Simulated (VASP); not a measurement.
Sb, 2 atoms in the cell. The structure is cubic, space group Fd-3m (No. 227). The conventional cell has a = 6.989 Å, b = 6.989 Å, c = 6.989 Å, α = 90.00°, β = 90.00°, γ = 90.00°. Within 4.0 Å of Sb (site symmetry -43m) lie 4 Sb at 3.03 Å. This isn't the form of Sb at room conditions, which is rhombohedral.

```yaml
Program: VASP 6.6.1
Task: single point
Functional: LDA
Potentials_or_basis: VASP PAW LDA potentials, release 64 (Sb)
Cutoff: 520 eV
k_mesh: 10 × 10 × 10
Occupations: fermi-dirac, width 0.05 eV
Spin: no spin polarisation
Dipole_correction: no
Further_INCAR_settings: ALGO = Normal; EDIFF = 1e-06; NBANDS = 12
```

Potentials or basis: VASP PAW LDA potentials, release 64 (Sb).

Command:

```sh
$ cat potpaw_LDA.64/Sb/POTCAR > POTCAR
$ mpirun -np 1 vasp_std > vasp.out
```

Hardware: 1 thread of Intel Xeon 8259CL (shared host).

Q: Estimate the wall time of this run.

A: It took 60 s on 1 thread of Intel Xeon 8259CL, with other jobs on the host, peak memory 0.21 GiB. Counts: scf iterations 10, k points 47.
